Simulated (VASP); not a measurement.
Write the native input for VASP 6.6.1 that does the following.

| Property | Result |
| --- | --- |
| Task | single point |
| Functional | PBE-based screened hybrid with 25 % exact exchange |
| Potentials or basis | VASP PAW PBE potentials, release 64 (Sb) |
| Cutoff | 520 eV |
| k mesh | 5 × 5 × 5 |
| Occupations | fermi-dirac, width 0.05 eV |
| Spin | no spin polarisation |
| Dipole correction | no |
| Grid for exact exchange (PRECFOCK) | Normal |
| Share of exact exchange | 0.25 |
| Further INCAR settings | ALGO = Normal; EDIFF = 1e-06; NBANDS = 8 |
| Screening parameter | 0.3 1/Å |

Crystal: Sb.

```
CELL_PARAMETERS angstrom
0.58038 2.31865 2.56412
3.14517 -0.01218 3.09115
2.57296 2.31949 0.53701
ATOMIC_POSITIONS crystal
Sb 0.00000 0.00000 0.00000
```

The input as run:

POSCAR

```
Sb
1.0
    0.5803777205      2.3186478903      2.5641168496
    3.1451702786     -0.0121753810      3.0911546226
    2.5729638898      2.3194852119      0.5370089970
Sb
1
Direct
    0.0000000000      0.0000000000      0.0000000000
```

INCAR.step1

```
PREC = Accurate
ENCUT = 520
EDIFF = 1E-5
ISMEAR = -1
SIGMA = 0.05
LREAL = F
LASPH = T
NELM = 100
ALGO = Normal
ISIF = 2
LWAVE = T
LCHARG = F
NBANDS = 8
GGA = PE
```

INCAR.step2

```
PREC = Accurate
ENCUT = 520
EDIFF = 1E-6
ISMEAR = -1
SIGMA = 0.05
LREAL = F
LASPH = T
NELM = 100
ALGO = Normal
ISIF = 2
LWAVE = F
LCHARG = F
GGA = PE
LHFCALC = T
AEXX = 0.25
HFSCREEN = 0.3
PRECFOCK = Normal
NBANDS = 8
ISTART = 1
```

KPOINTS

```
regular mesh
0
Gamma
  5 5 5
```

Potentials or basis: VASP PAW PBE potentials, release 64 (Sb).

Launch:

```console
$ cat potpaw_PBE.64/Sb/POTCAR > POTCAR
$ cp INCAR.step1 INCAR
$ mpirun -np 1 vasp_std > vasp.out
$ cp INCAR.step2 INCAR
$ mpirun -np 1 vasp_std > vasp.out
```

It gave:

- Pressure: -1.0 GPa
- Band gap on the k mesh: zero (an odd number of electrons rules out a gap without spin polarisation)

Caveat: the k points lie up to 0.52 Å⁻¹ apart, too coarse for converged energies and pressures of a metal; the PAW data sets were made with another functional, which shifts forces and pressure a little; spin-orbit coupling is left out, which moves the levels of the heavy elements; an odd number of electrons without spin polarisation forces a metal; a magnetic or distorted state may lie lower.

Wall time 13 min on 1 thread of Intel(R) Xeon(R) Platinum 8375C CPU @ 2.90GHz (Ice Lake) (shared host), peak memory 0.27 GiB.
